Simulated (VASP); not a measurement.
Crystal: MnGe.

```xyz
8
Lattice="4.7900 0.0000 0.0000 0.0000 4.7900 0.0000 0.0000 0.0000 4.7900" Properties=species:S:1:pos:R:3 pbc="T T T"
Mn    0.6514    0.6514    0.6514
Mn    3.0464    1.7436    4.1386
Mn    4.1386    3.0464    1.7436
Mn    1.7436    4.1386    3.0464
Ge    4.0380    4.0380    4.0380
Ge    1.6430    3.1470    0.7520
Ge    0.7520    1.6430    3.1470
Ge    3.1470    0.7520    1.6430
```

* Program: VASP 6.6.1
* Task: relaxation of volume and atoms at fixed shape
* Functional: LDA
* Potentials or basis: VASP PAW LDA potentials, release 64 (Mn_pv, Ge_d)
* Cutoff: 600 eV
* k mesh: 8 × 8 × 8
* Occupations: gaussian, width 0.05 eV
* Spin: no spin polarisation

At the start: pressure -22.0 GPa; volume 13.74 Å³/atom.

**Question.** Where does the relaxation end?

**Answer.** Over 9 steps the energy falls by 135.4 meV/atom and the volume is 11.99 Å³/atom (-12.7 %); space group P2_13 (No. 198, to 0.1 Å) before and after.

The path:
```csv
step,energy change (eV),largest force (eV/Å),pressure (GPa),volume (Å³)
1,0.0000,0.4537,-21.95,109.90
2,0.7268,1.3308,48.41,82.60
3,-1.0777,0.1158,-1.11,96.60
4,-1.0791,0.1372,-0.32,96.24
5,-1.0789,0.1532,0.29,95.98
6,-1.0820,0.0724,0.34,95.87
7,-1.0827,0.0046,0.39,95.77
8,-1.0825,0.0194,-0.56,96.19
9,-1.0829,0.0064,-0.02,95.94
```

Final structure:
```
Mn Ge
1.0
     4.57798    0.00000    0.00000
     0.00000    4.57798    0.00000
     0.00000    0.00000    4.57798
Mn Ge
4 4
Cartesian
  0.6242 0.6242 0.6242
  2.9132 1.6647 3.9537
  3.9537 2.9132 1.6647
  1.6647 3.9537 2.9132
  3.8611 3.8611 3.8611
  1.5721 3.0058 0.7168
  0.7168 1.5721 3.0058
  3.0058 0.7168 1.5721
```

Caveat: the run has no spin polarisation.

Time and hardware: the LDA cell relaxation behind this (8 atoms in its input) took 68 min of wall time on one MPI rank of Intel Xeon 8259CL. The command was `mpirun -np 1 vasp_std > vasp.out`. The host was shared with other jobs, which can slow a run.
